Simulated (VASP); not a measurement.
# MoSe2 (P6_3/mmc) in VASP: single point with PBE

Aim: the single point of MoSe2 with PBE.

Everything below comes from runs of VASP 6.6.1. Logs are shortened: lines on timing, memory, paths and dates and some standing lists are left out, and cuts for length are marked.

## (1) The cell of the first run

Symmetry: P6_3/mmc, No. 194, hexagonal system. Conventional cell: a = 3.305 Å, b = 3.305 Å, c = 13.088 Å, α = 90.00°, β = 90.00°, γ = 120.00°. Within 3.4 Å of Mo (site symmetry -6m2) lie 6 Se at 2.53 Å and 6 Mo at 3.31 Å. Se (site symmetry 3m) has 3 Mo at 2.53 Å and 7 Se at 3.31 Å within 3.4 Å.

## (2) Single point, PBE, non-collinear spin, zero start, spin-orbit coupling

Contents of INCAR:

```
PREC = Accurate
ENCUT = 500
EDIFF = 1E-6
ISMEAR = -1
SIGMA = 0.02
LREAL = False
LASPH = True
NELM = 200
ALGO = Normal
ISIF = 2
LWAVE = False
LCHARG = True
LNONCOLLINEAR = True
MAGMOM = 0 0 0 0 0 0 0 0 0 0 0 0 0 0 0 0 0 0
LORBIT = 11
LSORBIT = True
GGA_COMPAT = False
LORBMOM = True
LMAXMIX = 4
GGA = PE
LVHAR = True
NBANDS = 68
```

Contents of KPOINTS:

```
regular mesh
0
Gamma
  12 12 2
```

Contents of POSCAR:

```
MoSe2
1.0
    3.3053967699      0.0000000000      0.0000000000
   -1.6526983850      2.8625575724      0.0000000000
    0.0000000000      0.0000000000     13.0878309610
Mo Se
2 4
Direct
    0.3333333333      0.6666666667      0.2500000000
    0.6666666667      0.3333333333      0.7500000000
    0.6666666667      0.3333333333      0.3766314215
    0.6666666667      0.3333333333      0.1233685785
    0.3333333333      0.6666666667      0.8766314215
    0.3333333333      0.6666666667      0.6233685785
```

Potentials or basis: VASP PAW PBE potentials, release 64 (Mo_sv, Se).

Run with:

```bash
$ cat potpaw_PBE.64/Mo_sv/POTCAR potpaw_PBE.64/Se/POTCAR > POTCAR
$ mpirun -np 1 vasp_ncl > vasp.out
```

OUTCAR:

```text
PREC = Accurate
   ENCUT = 500
   EDIFF = 1E-6
   ISMEAR = -1
   LREAL = False
   LASPH = True
   NELM = 200
   ISIF = 2
   LNONCOLLINEAR = True
   LORBIT = 11
   LSORBIT = True
   GGA = PE

 ion  position               nearest neighbor table
   1  0.333  0.667  0.250-   3 2.53   4 2.53   3 2.53   4 2.53   3 2.53   4 2.53
   2  0.667  0.333  0.750-   5 2.53   6 2.53   5 2.53   6 2.53   5 2.53   6 2.53
   3  0.667  0.333  0.377-   1 2.53   1 2.53   1 2.53
   4  0.667  0.333  0.123-   1 2.53   1 2.53   1 2.53
   5  0.333  0.667  0.877-   2 2.53   2 2.53   2 2.53
   6  0.333  0.667  0.623-   2 2.53   2 2.53   2 2.53

  LATTYP: Found a hexagonal cell.
 ALAT       =     3.3053967699
 C/A-ratio  =     3.9595340203

  Lattice vectors:

 A1 = (   3.3053967699,   0.0000000000,   0.0000000000)
 A2 = (  -1.6526983850,   2.8625575724,   0.0000000000)
 A3 = (   0.0000000000,   0.0000000000,  13.0878309610)

Analysis of symmetry for initial positions (statically):
=====================================================================
 Subroutine PRICEL returns:
 Original cell was already a primitive cell.

 Routine SETGRP: Setting up the symmetry group for a
 hexagonal supercell.

 Subroutine GETGRP returns: Found 24 space group operations
 (whereof 12 operations were pure point group operations)
 out of a pool of 24 trial point group operations.

The static configuration has the point symmetry D_3d.
 The point group associated with its full space group is D_6h.

Analysis of symmetry for dynamics (positions and initial velocities):
=====================================================================
 Subroutine PRICEL returns:
 Original cell was already a primitive cell.

 Routine SETGRP: Setting up the symmetry group for a
 hexagonal supercell.

 Subroutine GETGRP returns: Found 24 space group operations
 (whereof 12 operations were pure point group operations)
 out of a pool of 24 trial point group operations.

The dynamic configuration has the point symmetry D_3d.
 The point group associated with its full space group is D_6h.

Analysis of structural, dynamic, and magnetic symmetry:
=====================================================================
 Subroutine PRICEL returns:
 Original cell was already a primitive cell.

 Routine SETGRP: Setting up the symmetry group for a
 hexagonal supercell.

 Subroutine GETGRP returns: Found 24 space group operations
 (whereof 12 operations were pure point group operations)
 out of a pool of 24 trial point group operations.

The overall configuration has the point symmetry D_3d.
 The point group associated with its full space group is D_6h.

 Subroutine INISYM returns: Found 24 space group operations
 (whereof 12 operations are pure point group operations),
 and found     1 'primitive' translations

----------------------------------------------------------------------------------------

                                     Primitive cell

  volume of cell :     123.8356

  direct lattice vectors                    reciprocal lattice vectors
     3.305396770  0.000000000  0.000000000     0.302535541  0.174668976  0.000000000
    -1.652698385  2.862557572  0.000000000     0.000000000  0.349337952  0.000000000
     0.000000000  0.000000000 13.087830961     0.000000000  0.000000000  0.076406855

  length of vectors
     3.305396770  3.305396770 13.087830961     0.349337952  0.349337952  0.076406855

  position of ions in fractional coordinates (direct lattice)
     0.333333333  0.666666667  0.250000000
     0.666666667  0.333333333  0.750000000
     0.666666667  0.333333333  0.376631422
     0.666666667  0.333333333  0.123368578
     0.333333333  0.666666667  0.876631422
     0.333333333  0.666666667  0.623368578

  ion indices of the primitive-cell ions
   primitive index   ion index
                 1           1
                 2           2
                 3           3
                 4           4
                 5           5
                 6           6

----------------------------------------------------------------------------------------

 KPOINTS: regular mesh

Automatic generation of k-mesh.
 Grid dimensions read from file:
 generate k-points for:   12   12    2

 Generating k-lattice:

[... 84 lines left out ...]
  Thomas-Fermi vector in A             =   2.360936
   LORBIT       =     11    0 simple, 1 ext, 2 COOP (PROOUT), +10 PAW based schemes
   GGA     = PE    functional components
   LHFCALC =     F    Hartree Fock is set to
   AEXX    =    0.0000 exact exchange contribution
   IVDW    =     0    specifies the selected vdW correction
   LEPSILON=     F    determine dielectric tensor
   LRPA    =     F    only Hartree local field effects (RPA)
  energy-cutoff  :      500.00
  volume of cell :      123.84
 maximum number of plane-waves:      6372
   NGX = 13   NGY = 13   NGZ = 47

 number of electron      51.9999998 magnetization       0.0000000      0.0000000      0.0000000

 number of electron      51.9999999 magnetization      -0.0000000     -0.0000000     -0.0000000

 number of electron      51.9999999 magnetization      -0.0000000      0.0000000     -0.0000000

 number of electron      51.9999999 magnetization       0.0000000      0.0000000     -0.0000000

 Free energy of the ion-electron system (eV)
  ---------------------------------------------------
  ext. energy  EPLUGINS =         0.00000000
  ---------------------------------------------------
  free energy    TOTEN  =       -40.18153373 eV

  energy without entropy =      -40.18153373  energy(sigma->0) =      -40.18153373

 E-fermi :   6.6578     XC(G=0): -10.5412

 val. band max:        6.1875766080   @ k =   0.0000   0.0000   0.0000
 cond. band min:       7.0901289057   @ k =   0.1667   0.1667   0.0000
 fundamental gap:      0.9025522977
 Fermi energy:         6.6577794384

 k-point     1 :       0.0000    0.0000    0.0000
  band No.  band energies     occupation
      1     -55.0103      1.00000
      2     -55.0103      1.00000
      3     -55.0103      1.00000
      4     -55.0103      1.00000
      5     -30.6907      1.00000
      6     -30.6907      1.00000
[... 1597 lines left out ...]
     63       9.0354      0.00000
     64       9.0354      0.00000

 [... further k-points ...]

 [bands above 64 left out]

------------------------ aborting loop because EDIFF is reached ----------------------------------------

  FORCE on cell =-STRESS in cart. coord.  units (eV):
  Direction    XX          YY          ZZ          XY          YZ          ZX
  --------------------------------------------------------------------------------------
  -------------------------------------------------------------------------------------
  Total        1.8095155      1.8095155      3.0879177     -0.0000000      0.0000000      0.0000000
  in kB       23.4114002     23.4114002     39.9512889     -0.0000000      0.0000000      0.0000000
  external PRESSURE =      28.9246965 kB  Pullay stress =       0.0000000 kB

 VOLUME and BASIS-vectors are now :
 -----------------------------------------------------------------------------
  energy-cutoff  :      500.00
  volume of cell :      123.84
      direct lattice vectors                 reciprocal lattice vectors
     3.305396770  0.000000000  0.000000000     0.302535541  0.174668976  0.000000000
    -1.652698385  2.862557572  0.000000000     0.000000000  0.349337952  0.000000000
     0.000000000  0.000000000 13.087830961     0.000000000  0.000000000  0.076406855

 POSITION                                       TOTAL-FORCE (eV/Angst)
 -----------------------------------------------------------------------------------
     -0.00000      1.90837      3.27196        -0.000000      0.000000      0.000000
      1.65270      0.95419      9.81587         0.000000      0.000000      0.000000
      1.65270      0.95419      4.92929        -0.000000      0.000000      0.237305
      1.65270      0.95419      1.61463        -0.000000      0.000000     -0.237305
     -0.00000      1.90837     11.47320        -0.000000      0.000000      0.237305
     -0.00000      1.90837      8.15854        -0.000000      0.000000     -0.237305
 -----------------------------------------------------------------------------------
    total drift:                                0.000000     -0.000000     -0.000000

  FREE ENERGIE OF THE ION-ELECTRON SYSTEM (eV)
  ---------------------------------------------------
  free  energy   TOTEN  =       -40.1815337264 eV

  energy  without entropy=      -40.1815337264  energy(sigma->0) =      -40.18153373

 orbital moment (x)

 # of ion     p       d       tot
 ----------------------------------------
  1        -0.000  -0.000  -0.000
  2        -0.000  -0.000  -0.000
  3        -0.000  -0.000  -0.000
  4         0.000   0.000   0.000
  5         0.000   0.000   0.000
  6        -0.000  -0.000  -0.000
 ----------------------------------------
            0.000   0.000   0.000

 orbital moment (y)

 # of ion     p       d       tot
 ----------------------------------------
  1        -0.000   0.000   0.000
  2        -0.000   0.000   0.000
  3         0.000   0.000   0.000
  4        -0.000  -0.000  -0.000
  5        -0.000  -0.000  -0.000
  6         0.000   0.000   0.000
 ----------------------------------------
            0.000  -0.000   0.000

 orbital moment (z)

 # of ion     p       d       tot
 ----------------------------------------
  1         0.000   0.000   0.000
  2         0.000   0.000   0.000
  3         0.000  -0.000  -0.000
  4         0.000   0.000   0.000
  5         0.000  -0.000  -0.000
  6         0.000  -0.000  -0.000
 ----------------------------------------
            0.000   0.000   0.000

 Spin-Orbit-Coupling matrix elements

 Ion:    1  E_soc:     -0.1974712
 l=   1
     0.0000000    -0.0298572    -0.0298467
    -0.0298572     0.0000000    -0.0298572
    -0.0298467    -0.0298572     0.0000000
 l=   2
     0.0000000    -0.0005375     0.0000000    -0.0005375    -0.0028380
    -0.0005375     0.0000000    -0.0018502    -0.0004864    -0.0005375
     0.0000000    -0.0018502     0.0000000    -0.0018502     0.0000000
    -0.0005375    -0.0004864    -0.0018502     0.0000000    -0.0005375
    -0.0028380    -0.0005375     0.0000000    -0.0005375     0.0000000
 l=   3
     0.0000000     0.0000000     0.0000000     0.0000000     0.0000000     0.0000000     0.0000000
     0.0000000     0.0000000     0.0000000     0.0000000     0.0000000     0.0000000     0.0000000
     0.0000000     0.0000000     0.0000000     0.0000000     0.0000000     0.0000000     0.0000000
     0.0000000     0.0000000     0.0000000     0.0000000     0.0000000     0.0000000     0.0000000
[... 89 lines left out ...]
 l=   2
     0.0000000     0.0000008     0.0000000     0.0000008    -0.0000052
     0.0000008     0.0000000    -0.0000007     0.0000067     0.0000008
     0.0000000    -0.0000007     0.0000000    -0.0000007     0.0000000
     0.0000008     0.0000067    -0.0000007     0.0000000     0.0000008
    -0.0000052     0.0000008     0.0000000     0.0000008     0.0000000
 l=   3
     0.0000000     0.0000000     0.0000000     0.0000000     0.0000000     0.0000000     0.0000000
     0.0000000     0.0000000     0.0000000     0.0000000     0.0000000     0.0000000     0.0000000
     0.0000000     0.0000000     0.0000000     0.0000000     0.0000000     0.0000000     0.0000000
     0.0000000     0.0000000     0.0000000     0.0000000     0.0000000     0.0000000     0.0000000
     0.0000000     0.0000000     0.0000000     0.0000000     0.0000000     0.0000000     0.0000000
     0.0000000     0.0000000     0.0000000     0.0000000     0.0000000     0.0000000     0.0000000
     0.0000000     0.0000000     0.0000000     0.0000000     0.0000000     0.0000000     0.0000000

 total charge

# of ion       s       p       d       tot
------------------------------------------
    1        2.274   6.187   3.950  12.411
    2        2.274   6.187   3.950  12.411
    3        1.479   2.330   0.064   3.873
    4        1.479   2.330   0.064   3.873
    5        1.479   2.330   0.064   3.873
    6        1.479   2.330   0.064   3.873
--------------------------------------------------
tot         10.464  21.695   8.156  40.315

 magnetization (x)

# of ion       s       p       d       tot
------------------------------------------
    1       -0.000  -0.000  -0.000  -0.000
    2       -0.000  -0.000  -0.000  -0.000
    3        0.000  -0.000   0.000  -0.000
    4       -0.000   0.000   0.000  -0.000
    5       -0.000   0.000  -0.000  -0.000
    6        0.000  -0.000   0.000  -0.000
--------------------------------------------------
tot          0.000  -0.000   0.000  -0.000

 magnetization (y)

# of ion       s       p       d       tot
------------------------------------------
    1       -0.000   0.000  -0.000  -0.000
    2       -0.000   0.000   0.000   0.000
    3        0.000   0.000   0.000   0.000
    4        0.000   0.000   0.000   0.000
    5        0.000   0.000   0.000   0.000
    6        0.000   0.000   0.000   0.000
--------------------------------------------------
tot         -0.000   0.000  -0.000   0.000

 magnetization (z)

# of ion       s       p       d       tot
------------------------------------------
    1        0.000   0.000   0.000   0.000
    2        0.000   0.000   0.000   0.000
    3        0.000   0.000   0.000   0.000
    4        0.000   0.000   0.000   0.000
    5        0.000   0.000   0.000   0.000
    6        0.000   0.000   0.000   0.000
--------------------------------------------------
tot          0.000   0.000   0.000   0.000
```

Run time: 6.5 min. Hardware: 1 thread of AMD EPYC 9R45 (Zen 5), shared host; peak memory 0.64 GiB.

What came out:

| Item | Value |
| --- | --- |
| Free energy | -40.1815 eV |
| Pressure | 2.9 GPa |
| Largest force | 0.237 eV/Å |
| Net moment | 0.00 μB per cell |
| Valence electrons inside the program's atomic spheres | Mo 12.41; Se 3.87 |

Forces on the atoms (eV/Å):
```
Mo   0.000  0.000  0.000
Mo   0.000  0.000  0.000
Se   0.000  0.000  0.237
Se   0.000  0.000 -0.237
Se   0.000  0.000  0.237
Se   0.000  0.000 -0.237
```

Stress tensor (GPa, compression positive):
```
2.34 0.00 0.00
0.00 2.34 0.00
0.00 0.00 4.00
```

Moments on the atoms (μB; x, y, z):
```
Mo  0.00 0.00 0.00
Mo  0.00 0.00 0.00
Se  0.00 0.00 0.00
Se  0.00 0.00 0.00
Se  0.00 0.00 0.00
Se  0.00 0.00 0.00
```

Caveat: this functional lacks dispersion, which binds layers or chains, so the pressure and a relaxed spacing across them are unreliable.
